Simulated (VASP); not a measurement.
Crystal: BeH2.

```xyz
12
Lattice="4.2318 0.0000 -0.0004 0.0000 5.2835 0.0000 -0.0069 0.0000 4.5954" Properties=species:S:1:pos:R:3 pbc="T T T"
Be    0.6060    0.6352    3.4802
Be    2.1159    4.3291   -0.0002
Be    3.6189    0.6352    1.1148
Be    0.0000    2.7111    0.0000
H     1.8573    5.2078    3.4610
H     0.0000    0.0579    0.0000
H    -0.0034    0.1121    2.2977
H     0.6818    2.0568    3.4872
H     2.3676    5.2078    1.1340
H     1.0848    3.4647    0.5966
H     3.1401    3.4647    3.9984
H     3.5431    2.0568    1.1078
```

Base run:

| Property | Result |
| --- | --- |
| Program | VASP 6.6.1 |
| Functional | PBE |
| Potentials or basis | VASP PAW PBE potentials, release 64 (Be, H) |
| Cutoff | 600 eV |
| k mesh | 6 × 4 × 6 |
| Occupations | gaussian, width 0.02 eV |
| Spin | no spin polarisation |

Its results: band gap on the k mesh 4.19 eV (least direct gap 5.06 eV); pressure 0.1 GPa; largest force 0.011 eV/Å.

Q: The run is repeated on the same cell with these changes: functional from PBE to r2SCAN; cutoff from 600 eV to 660 eV. What comes out?

A: Band gap on the k mesh 4.63 eV (least direct gap 5.51 eV); pressure -0.5 GPa; largest force 0.101 eV/Å.

Caveats: the PAW data sets were made with another functional, which shifts forces and pressure a little (at least some runs).

A k mesh can miss the band edges.

Wall-clock times with 12 atoms in the input: PBE single point, 62 s; r2SCAN single point, 4.5 min. They ran on one MPI rank of Intel Xeon Platinum 8559C (Emerald Rapids). Launch command: `mpirun -np 1 vasp_std > vasp.out`. Each time covers all that its run computed. The hosts were shared with other jobs, which can slow a run.
